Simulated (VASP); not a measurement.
# P (Cmce) in VASP: single point with PBEsol

Aim: the single point of P with PBEsol.

Program: VASP 6.6.1. These are calculated values, not measurements. Logs are shortened: lines on timing, memory, paths and dates and some standing lists are left out, and cuts for length are marked.

### Step 1. The cell of the first run

The structure is orthorhombic, space group Cmce (No. 64). Conventional cell: a = 3.317 Å, b = 10.291 Å, c = 4.197 Å, α = 90.00°, β = 90.00°, γ = 90.00°. P (site symmetry m) has 3 P at 1.97 to 2.54 Å within 2.6 Å.

### Step 2. Single point, PBEsol (atoms displaced along a vibrational mode)

INCAR

```
SYSTEM = P
ALGO     = Normal         ! electronic algorithm
EDIFF    = 1E-7           ! SCF threshold, eV
ENCUT    = 520            ! plane-wave cutoff, eV
GGA      = PS             ! functional
ISIF     = 2              ! what is computed and relaxed
ISMEAR   = 0              ! smearing method
LASPH    = .True.         ! aspherical terms in the spheres
LCHARG   = .False.        ! write CHGCAR
LREAL    = .False.        ! projectors in reciprocal space
LWAVE    = .False.        ! write WAVECAR
NBANDS   = 18             ! bands
NELM     = 60             ! most SCF steps
PREC     = Accurate       ! precision mode
SIGMA    = 0.15           ! smearing width, eV
```

KPOINTS

```
k-points
0
Gamma
  16 16 12
  0 0 0
```

POSCAR

```
P
1.0
    1.6587070759     -5.1453559977      0.0000000000
    1.6587070759      5.1453559977      0.0000000000
    0.0000000000      0.0000000000      4.1971725448
P
4
Direct
    0.1129948045      0.8870051955      0.8769640957
    0.6129948045      0.3870051955      0.6230359043
    0.8870051955      0.1129948045      0.1230359043
    0.3870051955      0.6129948045      0.3769640957
```

Potentials or basis: VASP PAW PBE potentials, release 64 (P).

Launch:

```bash
cat potpaw_PBE.64/P/POTCAR > POTCAR
mpirun -np 1 vasp_std > vasp.out
```

OUTCAR:

```text
SYSTEM = P
   EDIFF = 1E-7
   ENCUT = 520
   GGA = PS
   ISIF = 2
   ISMEAR = 0
   LASPH = .True.
   LREAL = .False.
   NELM = 60
   PREC = Accurate

 ion  position               nearest neighbor table
   1  0.113  0.887  0.877-   2 1.97   2 1.97   3 2.54
   2  0.613  0.387  0.623-   1 1.97   1 1.97   4 2.54
   3  0.887  0.113  0.123-   4 1.97   4 1.97   1 2.54
   4  0.387  0.613  0.377-   3 1.97   3 1.97   2 2.54

  LATTYP: Found a base centered orthorhombic cell.
 ALAT       =     3.3174141518
 B/A-ratio  =     3.1020281233
 C/A-ratio  =     1.2651940194

  Lattice vectors:

 A1 = (   1.6587070759,  -5.1453559977,   0.0000000000)
 A2 = (   1.6587070759,   5.1453559977,   0.0000000000)
 A3 = (   0.0000000000,   0.0000000000,   4.1971725448)

Analysis of symmetry for initial positions (statically):
=====================================================================
 Subroutine PRICEL returns:
 Original cell was already a primitive cell.

 Routine SETGRP: Setting up the symmetry group for a
 base centered orthorhombic supercell.

 Subroutine GETGRP returns: Found  8 space group operations
 (whereof  4 operations were pure point group operations)
 out of a pool of  8 trial point group operations.

The static configuration has the point symmetry C_2h.
 The point group associated with its full space group is D_2h.

Analysis of symmetry for dynamics (positions and initial velocities):
=====================================================================
 Subroutine PRICEL returns:
 Original cell was already a primitive cell.

 Routine SETGRP: Setting up the symmetry group for a
 base centered orthorhombic supercell.

 Subroutine GETGRP returns: Found  8 space group operations
 (whereof  4 operations were pure point group operations)
 out of a pool of  8 trial point group operations.

The dynamic configuration has the point symmetry C_2h.
 The point group associated with its full space group is D_2h.

 Subroutine INISYM returns: Found  8 space group operations
 (whereof  4 operations are pure point group operations),
 and found     1 'primitive' translations

----------------------------------------------------------------------------------------

                                     Primitive cell

  volume of cell :      71.6427

  direct lattice vectors                    reciprocal lattice vectors
     1.658707076 -5.145355998  0.000000000     0.301439602 -0.097175006  0.000000000
     1.658707076  5.145355998  0.000000000     0.301439602  0.097175006  0.000000000
     0.000000000  0.000000000  4.197172545     0.000000000  0.000000000  0.238255633

  length of vectors
     5.406107426  5.406107426  4.197172545     0.316715669  0.316715669  0.238255633

  position of ions in fractional coordinates (direct lattice)
     0.112994804  0.887005196  0.876964096
     0.612994804  0.387005196  0.623035904
     0.887005196  0.112994804  0.123035904
     0.387005196  0.612994804  0.376964096

  ion indices of the primitive-cell ions
   primitive index   ion index
                 1           1
                 2           2
                 3           3
                 4           4

----------------------------------------------------------------------------------------

 KPOINTS: k-points

Automatic generation of k-mesh.
 Grid dimensions read from file:
 generate k-points for:   16   16   12

 Generating k-lattice:

  Cartesian coordinates                     Fractional coordinates (reciprocal lattice)
     0.018839975 -0.006073438  0.000000000     0.062500000  0.000000000  0.000000000
     0.018839975  0.006073438  0.000000000     0.000000000  0.062500000  0.000000000
     0.000000000  0.000000000  0.019854636     0.000000000  0.000000000  0.083333333

  Length of vectors
     0.019794729  0.019794729  0.019854636

  Shift w.r.t. Gamma in fractional coordinates (k-lattice)
     0.000000000  0.000000000  0.000000000

 Subroutine IBZKPT returns following result:
 ===========================================

 Found    511 irreducible k-points:

 Following reciprocal coordinates:
            Coordinates               Weight
  0.000000  0.000000  0.000000      1.000000
  0.062500  0.000000  0.000000      4.000000
  0.125000  0.000000  0.000000      4.000000
  0.187500  0.000000  0.000000      4.000000
  0.250000  0.000000  0.000000      4.000000
  0.312500 -0.000000  0.000000      4.000000
[... 16 lines left out ...]
 -0.125000  0.062500  0.000000      4.000000
 -0.062500  0.062500  0.000000      2.000000
 [... further k-points ...]
   k-points           NKPTS =    511   k-points in BZ     NKDIM =    511   number of bands    NBANDS=     18
   number of dos      NEDOS =    301   number of ions     NIONS =      4
   total plane-waves  NPLWV =  51200
   dimension x,y,z NGX =    40 NGY =   40 NGZ =   32
   dimension x,y,z NGXF=    80 NGYF=   80 NGZF=   64
   ions per type =               4
   NGX,Y,Z   is equivalent  to a cutoff of  12.30, 12.30, 12.67 a.u.
   NGXF,Y,Z  is equivalent  to a cutoff of  24.60, 24.60, 25.35 a.u.
 SYSTEM =  P
   PREC   = accura    normal or accurate (medium, high low for compatibility)
   ISTART =      0    job   : 0-new  1-cont  2-samecut
   ICHARG =      2    charge: 1-file 2-atom 10-const
   ISPIN  =      1    spin polarized calculation?
   LNONCOLLINEAR =      F non collinear calculations
   LSORBIT =      F    spin-orbit coupling
   LASPH  =      T    aspherical Exc in radial PAW
   ENCUT  =  520.0 eV  38.22 Ry    6.18 a.u.  10.05 10.05  7.80*2*pi/ulx,y,z
   NELM   =     60;   NELMIN=  2; NELMDL= -5     # of ELM steps
   EDIFF  = 0.1E-06   stopping-criterion for ELM
   LREAL  =      F    real-space projection
   EDIFFG = 0.1E-05   stopping-criterion for IOM
   NSW    =      0    number of steps for IOM
   IBRION =     -1    ionic relax: 0-MD 1-quasi-New 2-CG
   NFREE  =      0    steps in history (QN), initial steepest desc. (CG)
   ISIF   =      2    stress and relaxation
   ISYM   =      2    0-nonsym 1-usesym 2-fastsym
   POTIM  = 0.5000    time-step for ionic-motion
   TEBEG  =    0.0;   TEEND  =   0.0 temperature during run
   PSTRESS=    0.0 pullay stress
   NELECT =      20.0000    total number of electrons
   NUPDOWN=      -1.0000    fix difference up-down
   EMIN   =  10.00;   EMAX   =-10.00  energy-range for DOS
   EFERMI =   0.00;   METHOD = LEGACY
   ISMEAR =     0;   SIGMA  =   0.15  broadening in eV -4-tet -1-fermi 0-gaus
   EFERMI_NEDOS =   21; number of points for ismear=-14 and -15
   IALGO  =     38    algorithm
   IMIX   =      4    mixing-type and parameters
     AMIX     =   0.40;   BMIX     =  1.00
     AMIX_MAG =   1.60;   BMIX_MAG =  1.00
  volume/ion in A,a.u.               =      17.91       120.87
  Fermi-wavevector in a.u.,A,eV,Ry     =   1.069944  2.021900 15.575665  1.144779
  Thomas-Fermi vector in A             =   2.205638
   LORBIT       =      0    0 simple, 1 ext, 2 COOP (PROOUT), +10 PAW based schemes
   GGA     = PS    functional components
   LHFCALC =     F    Hartree Fock is set to
   AEXX    =    0.0000 exact exchange contribution
   IVDW    =     0    specifies the selected vdW correction
   LEPSILON=     F    determine dielectric tensor
   LRPA    =     F    only Hartree local field effects (RPA)
 non-spin polarized calculation
 Gauss-broadening in eV      SIGMA  =   0.15
  energy-cutoff  :      520.00
  volume of cell :       71.64
 maximum number of plane-waves:      1948
   NGX = 21   NGY = 21   NGZ = 15

 number of electron      20.0000002 magnetization

 Free energy of the ion-electron system (eV)
  ---------------------------------------------------
  ext. energy  EPLUGINS =         0.00000000
  ---------------------------------------------------
  free energy    TOTEN  =       -20.51467544 eV

  energy without entropy =      -20.50113957  energy(sigma->0) =      -20.50790751

 E-fermi :   6.8704     XC(G=0): -10.2204

 val. band max:        6.8692786353   @ k =  -0.3125   0.2500   0.4167
 cond. band min:       6.8710116957   @ k =   0.4375   0.4375   0.0833
 fundamental gap:      0.0017330605
 Fermi energy:         6.8703637935

 k-point     1 :       0.0000    0.0000    0.0000
  band No.  band energies     occupation
      1      -9.4592      2.00000
      2      -7.4722      2.00000
      3      -0.5848      2.00000
      4      -0.3958      2.00000
      5       1.3092      2.00000
      6       1.8003      2.00000
[... 10 lines left out ...]
     17      14.0194      0.00000
     18      14.5738      0.00000

 k-point     2 :       0.0625    0.0000    0.0000
  band No.  band energies     occupation
      1      -9.4078      2.00000
      2      -7.4298      2.00000
      3      -0.6588      2.00000
      4      -0.3426      2.00000
      5       1.0990      2.00000
      6       1.3942      2.00000
[... 10 lines left out ...]
     17      13.4674      0.00000
     18      15.3380      0.00000

 k-point     3 :       0.1250    0.0000    0.0000
  band No.  band energies     occupation
      1      -9.2536      2.00000
      2      -7.3026      2.00000
      3      -0.9946      2.00000
      4      -0.1835      2.00000
      5       0.5135      2.00000
      6       0.8056      2.00000
[... 10 lines left out ...]
     17      12.5812      0.00000
     18      15.3085      0.00000

 k-point     4 :       0.1875    0.0000    0.0000
  band No.  band energies     occupation
      1      -8.9975      2.00000
      2      -7.0904      2.00000
      3      -1.7044      2.00000
      4      -0.4541      2.00000
      5       0.0787      2.00000
      6       0.7435      2.00000
[... 10 lines left out ...]
     17      11.8246      0.00000
     18      14.8484      0.00000

 k-point     5 :       0.2500    0.0000    0.0000
  band No.  band energies     occupation
      1      -8.6403      2.00000
      2      -6.7932      2.00000
      3      -2.6231      2.00000
      4      -1.4323      2.00000
      5       0.4385      2.00000
      6       0.9265      2.00000
[... 10 lines left out ...]
     17      11.7382      0.00000
     18      13.7445      0.00000

 k-point     6 :       0.3125   -0.0000    0.0000
  band No.  band energies     occupation
      1      -8.1839      2.00000
      2      -6.4108      2.00000
      3      -3.5913      2.00000
      4      -2.3678      2.00000
      5       0.8851      2.00000
      6       1.2424      2.00000
[... 307 lines left out ...]
 k-point    21 :      -0.2500    0.0625    0.0000
  band No.  band energies     occupation
      1      -8.9533      2.00000
      2      -7.1708      2.00000
      3      -1.7386      2.00000
      4      -0.3885      2.00000
      5       0.1946      2.00000
      6       0.7775      2.00000
[... 10 lines left out ...]
     17      11.9936      0.00000
     18      14.3422      0.00000

 k-point    22 :      -0.1875    0.0625    0.0000
  band No.  band energies     occupation
      1      -9.2199      2.00000
      2      -7.3651      2.00000
      3      -0.9952      2.00000
      4      -0.0937      2.00000
      5       0.5156      2.00000
      6       0.8493      2.00000
[... 10 lines left out ...]
     17      12.7319      0.00000
     18      14.5051      0.00000

 k-point    23 :      -0.1250    0.0625    0.0000
  band No.  band energies     occupation
      1      -9.3850      2.00000
      2      -7.4726      2.00000
      3      -0.6415      2.00000
      4      -0.2814      2.00000
      5       1.0606      2.00000
      6       1.4419      2.00000
[... 10 lines left out ...]
     17      13.5565      0.00000
     18      14.7012      0.00000

 k-point    24 :      -0.0625    0.0625    0.0000
  band No.  band energies     occupation
      1      -9.4478      2.00000
      2      -7.4940      2.00000
      3      -0.5736      2.00000
      4      -0.3650      2.00000
      5       1.2931      2.00000
      6       1.8187      2.00000
[... 10 lines left out ...]
     17      13.9004      0.00000
     18      14.7272      0.00000

 [... further k-points ...]

------------------------ aborting loop because EDIFF is reached ----------------------------------------

  FORCE on cell =-STRESS in cart. coord.  units (eV):
  Direction    XX          YY          ZZ          XY          YZ          ZX
  --------------------------------------------------------------------------------------
  -------------------------------------------------------------------------------------
  Total       14.8792493     -3.6471547      9.8159125      0.0000000      0.0000000      0.0000000
  in kB      332.7512216    -81.5629298    219.5175857      0.0000000      0.0000000      0.0000000
  external PRESSURE =     156.9019591 kB  Pullay stress =       0.0000000 kB

 VOLUME and BASIS-vectors are now :
 -----------------------------------------------------------------------------
  energy-cutoff  :      520.00
  volume of cell :       71.64
      direct lattice vectors                 reciprocal lattice vectors
     1.658707076 -5.145355998  0.000000000     0.301439602 -0.097175006  0.000000000
     1.658707076  5.145355998  0.000000000     0.301439602  0.097175006  0.000000000
     0.000000000  0.000000000  4.197172545     0.000000000  0.000000000  0.238255633

 POSITION                                       TOTAL-FORCE (eV/Angst)
 -----------------------------------------------------------------------------------
      1.65871      3.98256      3.68077         0.000000      0.955755      5.691392
      1.65871     -1.16280      2.61499         0.000000      0.955755     -5.691392
      1.65871     -3.98256      0.51640         0.000000     -0.955755     -5.691392
      1.65871      1.16280      1.58218         0.000000     -0.955755      5.691392
 -----------------------------------------------------------------------------------
    total drift:                                0.000000      0.000000     -0.000000

  FREE ENERGIE OF THE ION-ELECTRON SYSTEM (eV)
  ---------------------------------------------------
  free  energy   TOTEN  =       -20.5146754445 eV

  energy  without entropy=      -20.5011395703  energy(sigma->0) =      -20.50790751
```

Run time: 3.6 min. Hardware: 1 thread of Intel Xeon 6975P-C (Granite Rapids), shared host; peak memory 0.55 GiB.

What came out:

- Free energy: -20.5147 eV
- Pressure: 15.7 GPa
- Largest force: 5.771 eV/Å
- Band gap on the k mesh: zero (bands 10 and 11 overlap by 1.18 eV)

Forces on the atoms (eV/Å):
```
P    0.000  0.956  5.691
P    0.000  0.956 -5.691
P    0.000 -0.956 -5.691
P    0.000 -0.956  5.691
```

Caveat: the cell differs from its parent crystal (atoms displaced along a vibrational mode); the stress differs along the axes, from -8 to 33 GPa; the PAW data sets were made with another functional, which shifts forces and pressure a little.
